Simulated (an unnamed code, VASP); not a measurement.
# Hf5S3 in VASP and in the unnamed code

```
CELL_PARAMETERS angstrom
5.41613 0.00000 0.00000
0.00000 5.41613 0.00000
0.00000 0.00000 5.41613
ATOMIC_POSITIONS crystal
Hf 0.00000 0.00000 0.00000
Hf 0.00000 0.50000 0.50000
Hf 0.50000 0.00000 0.50000
Hf 0.50000 0.50000 0.00000
Hf 0.50000 0.50000 0.50000
S 0.50000 0.00000 0.00000
S 0.00000 0.50000 0.00000
S 0.00000 0.00000 0.50000
```

Alike in both runs: functional PBE; k mesh 3 × 3 × 3; occupations gaussian, width 0.2 eV; no spin polarisation.

The unnamed code relaxed the structure, and its values are those at the end. VASP's run is a single point on that final structure, the one shown.

|  | VASP | unnamed code |
| --- | --- | --- |
| version | VASP 6.6.1 | unnamed code |
| potentials or method | VASP PAW PBE potentials, release 64 (Hf_pv, S) | scalar-relativistic, plane waves, PAW |
| plane-wave cutoff (eV) | 500 | 420 |
| valence electrons in the cell | 68 | 148 |

The unnamed code gave:

```
gap on the k mesh at the Fermi level (eV) : none
pressure (GPa)                            : -0.5
```

Question: What did VASP give for the same quantities?

Answer: gap on the k mesh at the Fermi level (eV): none; pressure (GPa): -1.2.

A gap of «none» marks a metal or a gap that the smearing closes. With one functional, cell and mesh, what is left measures potentials, basis and numerics. VASP's potentials hold 68 valence electrons a cell and the unnamed code's 148, so a difference there can come from the potentials and not from the codes.

The k mesh is coarse, so the values compare programs but aren't converged. Spin-orbit coupling is off throughout.

Cost of the runs:

- unnamed code: 58 s of wall time on 1 thread of an AMD EPYC 7571, started by `dft run input.yaml --threads 1 --pin off --max-ram 2560MiB --backend cpu --events-out ev --progress --plain --runs-dir out`.

Each run was timed once on a shared host, so it is rough. The unnamed code's time covers its whole relaxation, of 4 steps. The unnamed code was a development build.
